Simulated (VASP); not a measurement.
# GePt (Pnma) in VASP: single point with PBE

Aim: the single point of GePt with PBE.

Everything below comes from runs of VASP 6.6.1. Logs are shortened: lines on timing, memory, paths and dates and some standing lists are left out, and cuts for length are marked.

### Step 1. The cell of the first run

It takes space group Pnma (No. 62, orthorhombic). The conventional cell has a = 5.827 Å, b = 3.745 Å, c = 6.191 Å, α = 90.00°, β = 90.00°, γ = 90.00°. Ge (site symmetry m) has 6 Pt at 2.51 to 2.70 Å and 2 Ge at 3.07 Å within 3.3 Å. Pt (site symmetry m) has 6 Ge at 2.51 to 2.70 Å and 4 Pt at 3.00 to 3.04 Å within 3.3 Å.

### Step 2. Single point, PBE

Contents of INCAR:

```
SYSTEM = GePt
PREC = Accurate
ENCUT = 520
EDIFF = 1E-7
ISMEAR = 0
SIGMA = 0.1
LREAL = .False.
LASPH = .True.
NELM = 80
ALGO = Normal
ISIF = 2
LWAVE = .False.
LCHARG = .False.
GGA = PE
NBANDS = 58
```

Contents of KPOINTS:

```
Automatic mesh
0
Gamma
  9 6 6
  0 0 0
```

Contents of POSCAR:

```
GePt
1.0
    3.7445201704      0.0000000000      0.0000000000
    0.0000000000      5.8271323179      0.0000000000
    0.0000000000      0.0000000000      6.1905464465
Ge Pt
4 4
Direct
    0.2500000000      0.8132302290      0.5874912392
    0.7500000000      0.1867697710      0.4125087608
    0.7500000000      0.6867697710      0.0874912392
    0.2500000000      0.3132302290      0.9125087608
    0.2500000000      1.0017840779      0.1930138988
    0.7500000000     -0.0017840779      0.8069861012
    0.7500000000      0.4982159221      0.6930138988
    0.2500000000      0.5017840779      0.3069861012
```

Potentials or basis: VASP PAW PBE potentials, release 64 (Ge_d, Pt).

The run is started by

```
cat potpaw_PBE.64/Ge_d/POTCAR potpaw_PBE.64/Pt/POTCAR > POTCAR
mpirun -np 1 vasp_std > vasp.out
```

OUTCAR:

```text
SYSTEM = GePt
   PREC = Accurate
   ENCUT = 520
   EDIFF = 1E-7
   ISMEAR = 0
   LREAL = .False.
   LASPH = .True.
   NELM = 80
   ISIF = 2
   GGA = PE

 ion  position               nearest neighbor table
   1  0.250  0.813  0.587-   8 2.51   6 2.55   6 2.55   5 2.68   7 2.70   7 2.70
   2  0.750  0.187  0.413-   7 2.51   5 2.55   5 2.55   6 2.68   8 2.70   8 2.70
   3  0.750  0.687  0.087-   6 2.51   8 2.55   8 2.55   7 2.68   5 2.70   5 2.70
   4  0.250  0.313  0.913-   5 2.51   7 2.55   7 2.55   8 2.68   6 2.70   6 2.70
   5  0.250  0.002  0.193-   4 2.51   2 2.55   2 2.55   1 2.68   3 2.70   3 2.70   8 3.00   8 3.00
                             6 3.04   6 3.04
   6  0.750  0.998  0.807-   3 2.51   1 2.55   1 2.55   2 2.68   4 2.70   4 2.70   7 3.00   7 3.00
                             5 3.04   5 3.04
   7  0.750  0.498  0.693-   2 2.51   4 2.55   4 2.55   3 2.68   1 2.70   1 2.70   6 3.00   6 3.00
                             8 3.04   8 3.04
   8  0.250  0.502  0.307-   1 2.51   3 2.55   3 2.55   4 2.68   2 2.70   2 2.70   5 3.00   5 3.00
                             7 3.04   7 3.04

  LATTYP: Found a simple orthorhombic cell.
 ALAT       =     3.7445201704
 B/A-ratio  =     1.5561759725
 C/A-ratio  =     1.6532282281

  Lattice vectors:

 A1 = (   3.7445201704,   0.0000000000,   0.0000000000)
 A2 = (   0.0000000000,   5.8271323179,   0.0000000000)
 A3 = (   0.0000000000,   0.0000000000,   6.1905464465)

Analysis of symmetry for initial positions (statically):
=====================================================================
 Subroutine PRICEL returns:
 Original cell was already a primitive cell.

 Routine SETGRP: Setting up the symmetry group for a
 simple orthorhombic supercell.

 Subroutine GETGRP returns: Found  8 space group operations
 (whereof  2 operations were pure point group operations)
 out of a pool of  8 trial point group operations.

The static configuration has the point symmetry S_2 .
 The point group associated with its full space group is D_2h.

Analysis of symmetry for dynamics (positions and initial velocities):
=====================================================================
 Subroutine PRICEL returns:
 Original cell was already a primitive cell.

 Routine SETGRP: Setting up the symmetry group for a
 simple orthorhombic supercell.

 Subroutine GETGRP returns: Found  8 space group operations
 (whereof  2 operations were pure point group operations)
 out of a pool of  8 trial point group operations.

The dynamic configuration has the point symmetry S_2 .
 The point group associated with its full space group is D_2h.

[... 118 lines left out ...]
   POTIM  = 0.5000    time-step for ionic-motion
   TEBEG  =    0.0;   TEEND  =   0.0 temperature during run
   PSTRESS=    0.0 pullay stress
   NELECT =      96.0000    total number of electrons
   NUPDOWN=      -1.0000    fix difference up-down
   EMIN   =  10.00;   EMAX   =-10.00  energy-range for DOS
   EFERMI =   0.00;   METHOD = LEGACY
   ISMEAR =     0;   SIGMA  =   0.10  broadening in eV -4-tet -1-fermi 0-gaus
   EFERMI_NEDOS =   21; number of points for ismear=-14 and -15
   IALGO  =     38    algorithm
   IMIX   =      4    mixing-type and parameters
     AMIX     =   0.40;   BMIX     =  1.00
     AMIX_MAG =   1.60;   BMIX_MAG =  1.00
  volume/ion in A,a.u.               =      16.88       113.94
  Fermi-wavevector in a.u.,A,eV,Ry     =   1.460961  2.760816 29.040363  2.134406
  Thomas-Fermi vector in A             =   2.577349
   LORBIT       =      0    0 simple, 1 ext, 2 COOP (PROOUT), +10 PAW based schemes
   GGA     = PE    functional components
   LHFCALC =     F    Hartree Fock is set to
   AEXX    =    0.0000 exact exchange contribution
   IVDW    =     0    specifies the selected vdW correction
   LEPSILON=     F    determine dielectric tensor
   LRPA    =     F    only Hartree local field effects (RPA)
 non-spin polarized calculation
 Gauss-broadening in eV      SIGMA  =   0.10
  energy-cutoff  :      520.00
  volume of cell :      135.08
 maximum number of plane-waves:      3663
 NGX is ok and might be reduce to    28

 number of electron      95.9999964 magnetization

 Free energy of the ion-electron system (eV)
  ---------------------------------------------------
  ext. energy  EPLUGINS =         0.00000000
  ---------------------------------------------------
  free energy    TOTEN  =       -46.17882843 eV

  energy without entropy =      -46.16916409  energy(sigma->0) =      -46.17399626

 E-fermi :   9.0802     XC(G=0): -12.2106

 val. band max:        9.0619764579   @ k =   0.0000   0.0000   0.5000
 cond. band min:       9.1082889640   @ k =   0.4444   0.0000   0.3333
 fundamental gap:      0.0463125060
 Fermi energy:         9.0801933226

 k-point     1 :       0.0000    0.0000    0.0000
  band No.  band energies     occupation
      1     -16.0302      2.00000
      2     -16.0232      2.00000
      3     -16.0231      2.00000
      4     -16.0203      2.00000
      5     -16.0097      2.00000
      6     -15.9998      2.00000
[... 1453 lines left out ...]
     57      14.0174      0.00000
     58      14.5348      0.00000

 [... further k-points ...]

------------------------ aborting loop because EDIFF is reached ----------------------------------------

  FORCE on cell =-STRESS in cart. coord.  units (eV):
  Direction    XX          YY          ZZ          XY          YZ          ZX
  --------------------------------------------------------------------------------------
  -------------------------------------------------------------------------------------
  Total       -0.0106259     -0.0748172     -0.1112470     -0.0000000      0.0000000      0.0000000
  in kB       -0.1260370     -0.8874255     -1.3195287     -0.0000000      0.0000000      0.0000000
  external PRESSURE =      -0.7776637 kB  Pullay stress =       0.0000000 kB

 VOLUME and BASIS-vectors are now :
 -----------------------------------------------------------------------------
  energy-cutoff  :      520.00
  volume of cell :      135.08
      direct lattice vectors                 reciprocal lattice vectors
     3.744520170  0.000000000  0.000000000     0.267056914  0.000000000  0.000000000
     0.000000000  5.827132318  0.000000000     0.000000000  0.171610999  0.000000000
     0.000000000  0.000000000  6.190546446     0.000000000  0.000000000  0.161536628

 POSITION                                       TOTAL-FORCE (eV/Angst)
 -----------------------------------------------------------------------------------
      0.93613      4.73880      3.63689         0.000000     -0.004280      0.009252
      2.80839      1.08833      2.55365         0.000000      0.004280     -0.009252
      2.80839      4.00190      0.54162         0.000000      0.004280      0.009252
      0.93613      1.82523      5.64893        -0.000000     -0.004280     -0.009252
      0.93613      0.01040      1.19486         0.000000      0.004226     -0.014065
      2.80839      5.81674      4.99568        -0.000000     -0.004226      0.014065
      2.80839      2.90317      4.29013        -0.000000     -0.004226     -0.014065
      0.93613      2.92396      1.90041        -0.000000      0.004226      0.014065
 -----------------------------------------------------------------------------------
    total drift:                                0.000000      0.000000      0.000000

  FREE ENERGIE OF THE ION-ELECTRON SYSTEM (eV)
  ---------------------------------------------------
  free  energy   TOTEN  =       -46.1788284314 eV

  energy  without entropy=      -46.1691640894  energy(sigma->0) =      -46.17399626
```

OSZICAR:

```text
N       E                     dE             d eps       ncg     rms          rms(c)
DAV:   1     0.124652838257E+04    0.12465E+04   -0.41565E+04 12476   0.417E+03
DAV:   2     0.191896389461E+03   -0.10546E+04   -0.10098E+04  9280   0.113E+03
DAV:   3    -0.286069071669E+02   -0.22050E+03   -0.20695E+03  9764   0.250E+02
DAV:   4    -0.473654828923E+02   -0.18759E+02   -0.18087E+02 11228   0.808E+01
DAV:   5    -0.479578795148E+02   -0.59240E+00   -0.58902E+00 10452   0.149E+01    0.194E+01
DAV:   6    -0.464149884859E+02    0.15429E+01   -0.68894E+00 11400   0.125E+01    0.928E+00
DAV:   7    -0.462304015223E+02    0.18459E+00   -0.63666E-01 11450   0.626E+00    0.487E+00
DAV:   8    -0.461807614430E+02    0.49640E-01   -0.15312E-01 11606   0.221E+00    0.603E-01
DAV:   9    -0.461790876517E+02    0.16738E-02   -0.14978E-02 12040   0.117E+00    0.321E-01
DAV:  10    -0.461788246719E+02    0.26298E-03   -0.34054E-03 12424   0.579E-01    0.628E-02
DAV:  11    -0.461788267767E+02   -0.21048E-05   -0.25135E-04 10116   0.117E-01    0.221E-02
DAV:  12    -0.461788299681E+02   -0.31915E-05   -0.27610E-05 12398   0.534E-02    0.835E-03
DAV:  13    -0.461788290665E+02    0.90160E-06   -0.17012E-06 11944   0.790E-03    0.319E-03
DAV:  14    -0.461788285877E+02    0.47885E-06   -0.21585E-07  7818   0.243E-03    0.785E-04
DAV:  15    -0.461788284086E+02    0.17906E-06   -0.33258E-08  5164   0.134E-03    0.244E-04
DAV:  16    -0.461788284314E+02   -0.22750E-07   -0.11533E-08  4996   0.643E-04
   1 F= -.46178828E+02 E0= -.46173996E+02  d E =-.966434E-02
```

stdout:

```text
POSCAR found type information on POSCAR GePt
 POSCAR found :  2 types and       8 ions
 scaLAPACK will be used
 LDA part: xc-table for (Slater+PW92), standard interpolation
 POSCAR, INCAR and KPOINTS ok, starting setup
 FFT: planning ... GRIDC
 FFT: planning ... GRID_SOFT
 FFT: planning ... GRID
 WAVECAR not read
 entering main loop
```

Wall time 9.2 min (1 thread of Intel Xeon Platinum 8259CL at 2.50GHz (Skylake/Cascade Lake), shared host); peak memory 0.57 GiB.

Results:

| Quantity | Value |
| --- | --- |
| Free energy | -46.1788 eV |
| Pressure | -0.1 GPa |
| Largest force | 0.015 eV/Å |
| Band gap on the k mesh | zero (bands 48 and 49 overlap by 1.46 eV) |

Forces in eV/Å, atoms in the order of the input:
```
Ge   0.000 -0.004  0.009
Ge   0.000  0.004 -0.009
Ge   0.000  0.004  0.009
Ge   0.000 -0.004 -0.009
Pt   0.000  0.004 -0.014
Pt   0.000 -0.004  0.014
Pt   0.000 -0.004 -0.014
Pt   0.000  0.004  0.014
```

Levels at points of the mesh, in eV from the Fermi level:
```
           k point  band 46  band 47  band 48  band 49  band 50  band 51
(0.00, 0.00, 0.00)    -1.37    -1.27    -0.90     0.66     0.78     2.97
(0.00, 0.50, 0.00)    -2.36    -0.03    -0.03     1.37     1.37     2.25
(0.00, 0.00, 0.50)    -1.75    -0.02    -0.02     1.11     1.11     1.81
(0.00, 0.50, 0.50)    -1.30     0.71     0.71     1.71     1.71     2.63
```

Caveat: spin-orbit coupling is left out, which moves the levels of the heavy elements.

The gap in the log of VASP goes by the Fermi energy; the results here count the filled bands.